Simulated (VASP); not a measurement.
**Al3B2W: single point with PBE**

Crystal: Al3B2W.

```
CELL_PARAMETERS angstrom
4.97791 0.00000 0.00000
-2.48895 4.31099 0.00000
0.00000 0.00000 3.28769
ATOMIC_POSITIONS crystal
Al 0.50000 0.00000 0.00000
Al 0.00000 0.50000 0.00000
Al 0.50000 0.50000 0.00000
B 0.66667 0.33333 0.50000
B 0.33333 0.66667 0.50000
W 0.00000 0.00000 0.50000
```

- Program: VASP 6.6.1
- Task: single point
- Functional: PBE
- Potentials or basis: VASP PAW PBE potentials, release 64 (Al, B, W_sv)
- Cutoff: 500 eV
- k mesh: 4 × 4 × 4
- Occupations: gaussian, width 0.2 eV
- Spin: no spin polarisation
- Dipole correction: no
- Further INCAR settings: ALGO = Normal; EDIFF = 1e-06; NBANDS = 24

```
Pressure : 0.0 GPa
```

Stress tensor (GPa, compression positive):
```
 0.06  0.00  0.00
 0.00  0.06  0.00
 0.00  0.00 -0.20
```

Levels at points of the mesh, in eV from the Fermi level:
| k point | band 12 | band 13 | band 14 | band 15 | band 16 | band 17 | band 18 | band 19 |
| --- | --- | --- | --- | --- | --- | --- | --- | --- |
| (0.00, 0.00, 0.00) | -2.76 | -0.35 | 0.04 | 0.04 | 0.09 | 1.91 | 1.91 | 2.95 |
| (0.50, 0.00, 0.00) | -1.40 | -1.35 | -0.47 | -0.10 | 1.38 | 1.65 | 1.79 | 2.61 |
| (0.00, 0.00, 0.50) | -3.89 | -0.82 | -0.82 | -0.53 | -0.53 | 0.56 | 1.97 | 2.30 |
| (0.50, 0.00, 0.50) | -3.36 | -1.87 | -1.44 | 0.65 | 0.71 | 2.60 | 2.81 | 3.02 |

It took 8.8 s on 1 thread of Intel(R) Xeon(R) 6975P-C (Granite Rapids), with other jobs on the host, peak memory 0.18 GiB.

Caveat: the k points lie up to 0.48 Å⁻¹ apart; spin-orbit coupling is left out, which moves the levels of the heavy elements.
